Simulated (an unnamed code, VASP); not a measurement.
## Ta3BN3 in VASP and in the unnamed code

File INCAR:

```
  PREC = Accurate
  ENCUT = 520
  EDIFF = 1E-6
  ISMEAR = 0
  SIGMA = 0.1
  LREAL = F
  LASPH = T
  NELM = 100
  ALGO = Normal
  ISIF = 2
  LWAVE = F
  LCHARG = T
  GGA = PE
  LELF = T
  LVHAR = T
  NBANDS = 34
```

Contents of KPOINTS:

```
Automatic mesh
0
Gamma
  10 10 10
```

POSCAR

```
Ta3BN3
1.0
   -2.1836164379      2.1836164379      4.3284483489
    2.1836164379     -2.1836164379      4.3284483489
    2.1836164379      2.1836164379     -4.3284483489
Ta B N
3 1 3
Direct
    0.6145317377      0.1145317377      0.5000000000
    0.1145317377      0.6145317377      0.5000000000
    0.8595763377      0.8595763377      0.0000000000
    0.6018464319      0.6018464319      0.0000000000
    0.8607077053      0.3607077053      0.5000000000
    0.3607077053      0.8607077053      0.5000000000
    0.1087555843      0.1087555843      0.0000000000
```

Input for the unnamed code:

```yaml
crystal:
  lattice:
    - [-2.1836164379, 2.1836164379, 4.3284483489]
    - [2.1836164379, -2.1836164379, 4.3284483489]
    - [2.1836164379, 2.1836164379, -4.3284483489]
  atoms:
    - { symbol: Ta, position: [0.6145317377, 0.1145317377, 0.5] }
    - { symbol: Ta, position: [0.1145317377, 0.6145317377, 0.5] }
    - { symbol: Ta, position: [0.8595763377, 0.8595763377, 0.0] }
    - { symbol: B, position: [0.6018464319, 0.6018464319, 0.0] }
    - { symbol: "N", position: [0.8607077053, 0.3607077053, 0.5] }
    - { symbol: "N", position: [0.3607077053, 0.8607077053, 0.5] }
    - { symbol: "N", position: [0.1087555843, 0.1087555843, 0.0] }
basis:
  ecutwfc: 420
kpoints:
  mp_grid: { grid: [10, 10, 10] }
  band_path:
    path:
      - [[0.0, 0.0, 0.0], [0.0, 0.0, 0.5], [0.25, 0.25, 0.25], [0.0, 0.5, 0.0], [0.0, 0.0, 0.0], [0.5, 0.5, -0.5], [0.31362507, 0.68637493, -0.31362507]]
      - [[-0.31362507, 0.31362507, 0.31362507], [0.0, 0.0, 0.0]]
      - [[0.0, 0.0, 0.5], [-0.12725013, 0.12725013, 0.5]]
      - [[0.5, 0.5, -0.12725013], [0.5, 0.5, -0.5]]
    npoints: 14
hamiltonian:
  xc: pbe
scf:
  occupations: { method: gaussian, width: 0.1 }
  n_extra_bands: 17
output:
  forces: true
  stress: true
  eigenvalues: true
  populations: true
  dos: { projected: true, de: 0.02, nscf_kmesh: { grid: [12, 12, 12] } }
  bader: true
  write_density: true
  write_potential: true
  elf: true
  volumetric_format: npy
```

Alike in both runs: task single point; functional PBE; k mesh 10 × 10 × 10; occupations gaussian, width 0.1 eV; no spin polarisation.

|  | VASP | unnamed code |
| --- | --- | --- |
| version | VASP 6.6.1 | unnamed code |
| potentials or method | VASP PAW PBE potentials, release 64 (Ta_pv, B, N) | scalar-relativistic, plane waves, PAW |
| plane-wave cutoff (eV) | 520 | 420 |
| valence electrons in the cell | 51 | 57 |

```csv
,VASP,unnamed code,unnamed code less VASP
gap on the k mesh at the Fermi level (eV),none,none,-
pressure (GPa),0.5,0.0,-0.48
"traceless stress, the component that is largest in VASP (GPa)",0.08,-0.02,-0.109
rms of the force components (eV/Å),0.008,0.000,-0.0079
```

Atom by atom the forces differ by 0.008 eV/Å (rms over components). A gap of «none» marks a metal or a gap that the smearing closes. The functional is the same, so the differences come from potentials, cutoffs and numerics. VASP's potentials hold 51 valence electrons a cell and the unnamed code's 57, so a difference there can come from the potentials and not from the codes.

Neither program's run includes spin-orbit coupling.

How long it took:

- unnamed code: 231 s of wall time on 1 thread of an Arm Neoverse V1, started by `dft run input.yaml --threads 1 --pin off --max-ram 2560MiB --backend cpu --events-out ev --progress --plain --runs-dir out`.

Each time is that of a single run on a host shared with other jobs, which can slow it. A run may also have computed things that aren't shown. The unnamed code was a development build.
